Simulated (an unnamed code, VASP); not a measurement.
**Two plane-wave programs on C**

INCAR

```
SYSTEM = C
ALGO     = Normal         ! electronic algorithm
EDIFF    = 1E-7           ! SCF threshold, eV
ENCUT    = 520            ! plane-wave cutoff, eV
GGA      = PE             ! functional
ISIF     = 2              ! what is computed and relaxed
ISMEAR   = 0              ! smearing method
LASPH    = .TRUE.         ! aspherical terms in the spheres
LCHARG   = .TRUE.         ! write CHGCAR
LELF     = .TRUE.         ! ELF
LREAL    = .FALSE.        ! projectors in reciprocal space
LVHAR    = .TRUE.       
LWAVE    = .FALSE.        ! write WAVECAR
NBANDS   = 31             ! bands
NELM     = 80             ! most SCF steps
PREC     = Accurate       ! precision mode
SIGMA    = 0.05           ! smearing width, eV
```

KPOINTS

```
k-points
0
G
  12 12 12
  0 0 0
```

POSCAR

```
C
1.0
    1.2850000000      0.7418950959     10.3670139469
   -1.2850000000      0.7418950959     10.3670139469
    0.0000000000     -1.4837901918     10.3670139469
C
10
Direct
    0.0248257000      0.0248257000      0.0248257000
    0.9751743000      0.9751743000      0.9751743000
    0.1086810650      0.1086810650      0.1086810650
    0.8913189350      0.8913189350      0.8913189350
    0.1583663742      0.1583663742      0.1583663742
    0.8416336258      0.8416336258      0.8416336258
    0.3748589682      0.3748589682      0.3748589682
    0.6251410318      0.6251410318      0.6251410318
    0.4253192967      0.4253192967      0.4253192967
    0.5746807033      0.5746807033      0.5746807033
```

Input for the unnamed code:

```yaml
crystal:
  lattice:
    - [1.285, 0.7418950959, 10.3670139469]
    - [-1.285, 0.7418950959, 10.3670139469]
    - [0.0, -1.4837901918, 10.3670139469]
  atoms:
    - { symbol: C, position: [0.0248257, 0.0248257, 0.0248257] }
    - { symbol: C, position: [0.9751743, 0.9751743, 0.9751743] }
    - { symbol: C, position: [0.108681065, 0.108681065, 0.108681065] }
    - { symbol: C, position: [0.891318935, 0.891318935, 0.891318935] }
    - { symbol: C, position: [0.1583663742, 0.1583663742, 0.1583663742] }
    - { symbol: C, position: [0.8416336258, 0.8416336258, 0.8416336258] }
    - { symbol: C, position: [0.3748589682, 0.3748589682, 0.3748589682] }
    - { symbol: C, position: [0.6251410318, 0.6251410318, 0.6251410318] }
    - { symbol: C, position: [0.4253192967, 0.4253192967, 0.4253192967] }
    - { symbol: C, position: [0.5746807033, 0.5746807033, 0.5746807033] }
basis:
  ecutwfc: 520.0
kpoints:
  mp_grid: { grid: [12, 12, 12] }
hamiltonian:
  xc: pbe
  pseudopotentials: { kind: paw, paw: { folder: soft_1 } }
scf:
  occupations: { method: gaussian, width: 0.05 }
output:
  forces: true
  stress: true
  eigenvalues: true
  write_density: true
  write_potential: true
  elf: true
  volumetric_format: npy
```

Alike in both runs: task single point; functional PBE; k mesh 12 × 12 × 12; occupations gaussian, width 0.05 eV; no spin polarisation.

```csv
,VASP,unnamed code
version,VASP 6.6.1,unnamed code
potentials or method,"VASP PAW PBE potentials, release 64 (C)","scalar-relativistic, plane waves, PAW"
plane-wave cutoff (eV),520,520
valence electrons in the cell,40,40
```

```tsv
	VASP	unnamed code	unnamed code less VASP
gap on the k mesh at the Fermi level (eV)	4.20	4.21	+0.009
least direct gap on the mesh (eV)	5.03	5.04	+0.006
pressure (GPa)	-15.2	-15.7	-0.48
traceless stress, the component that is largest in VASP (GPa)	14.36	14.29	-0.067
rms of the force components (eV/Å)	0.026	0.024	-0.0017
```

Atom by atom the forces differ by 0.003 eV/Å (rms over components).

How long it took:

- unnamed code: 33 s of wall time on 2 threads of an Arm Neoverse N1, started by `dft run input.yaml --threads 2 --pin off --max-ram 4096MiB --backend cpu --events-out ev --progress --plain --runs-dir out`.

Each time is that of a single run on a host shared with other jobs, which can slow it. A run may also have computed things that aren't shown. The unnamed code was a development build. These times show the scale of the cost.
